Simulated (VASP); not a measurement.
The system is Ge.

```
CELL_PARAMETERS angstrom
4.06196 0.00000 0.00000
0.00000 5.74448 0.00000
0.00000 0.00000 4.08778
ATOMIC_POSITIONS crystal
Ge 0.00000 0.00000 0.00000
Ge 0.50000 0.50000 0.50000
Ge 0.00000 0.25000 0.50000
Ge 0.50000 0.75000 0.00000
```

Base run:

```yaml
Program: VASP 6.6.1
Functional: PBE
Potentials_or_basis: VASP PAW PBE potentials, release 64 (Ge_d)
Cutoff: 500 eV
k_mesh: 10 × 8 × 10
Occupations: gaussian, width 0.1 eV
Spin: no spin polarisation
```

Its results: band gap on the k mesh 0.01 eV; pressure 0.1 GPa; largest force 0.048 eV/Å.

Q: The run is repeated on the same cell with these changes: k mesh from 10 × 8 × 10 to 4 × 4 × 4. What comes out?

A: Band gap on the k mesh 0.01 eV; pressure 0.5 GPa; largest force 0.058 eV/Å.

Caveats: the smearing spreads over this small gap (at least some runs).

A k mesh can miss the band edges.

Of two timed runs behind this (PBE single point; inputs of 4 atoms), the shorter needed 89 s of wall time and the longer 9.6 min, on one MPI rank of virtual AMD Turin. Launch command: `mpirun -np 1 vasp_std > vasp.out`. The hosts were shared with other jobs, which can slow a run.
